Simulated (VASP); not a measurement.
Here is a VASP 6.6.1 calculation.

The input INCAR:

```
PREC = Accurate
ENCUT = 520
EDIFF = 1E-6
ISMEAR = 0
SIGMA = 0.1
LREAL = F
LASPH = T
NELM = 100
ALGO = Normal
ISIF = 2
LWAVE = F
LCHARG = T
GGA = PE
LELF = T
LVHAR = T
NBANDS = 15
```

The input KPOINTS:

```
regular mesh
0
Gamma
  8 8 8
```

Contents of POSCAR:

```
BaTe
1.0
    0.0000000000      3.4100000000      3.4100000000
    3.4100000000      0.0000000000      3.4100000000
    3.4100000000      3.4100000000      0.0000000000
Ba Te
1 1
Direct
   -0.0040420000      0.0070370000     -0.0072940000
    0.5045320000      0.5000230000      0.5071330000
```

Potentials or basis: VASP PAW PBE potentials, release 64 (Ba_sv, Te).

The run is started by

```console
$ cat potpaw_PBE.64/Ba_sv/POTCAR potpaw_PBE.64/Te/POTCAR > POTCAR
$ mpirun -np 1 vasp_std > vasp.out
```

Task: Estimate the pressure.

Result: 4.3 GPa.

Task: Predict the largest force.

Result: 0.257 eV/Å.

Task: Predict the band gap on the k mesh.

Result: 1.34 eV (least direct gap 1.71 eV).

Forces in eV/Å, atoms in the order of the input:
```
Ba   0.077  0.245  0.016
Te  -0.077 -0.245 -0.016
```

Caveat: the cell stands under pressure; spin-orbit coupling is left out, which moves the levels of the heavy elements. A k mesh can miss the band edges.

Time and hardware: the PBE single point behind this (2 atoms in its input) took 91 s of wall time on one MPI rank of Intel Xeon 6975P-C (Granite Rapids). The host was shared with other jobs, which can slow a run.
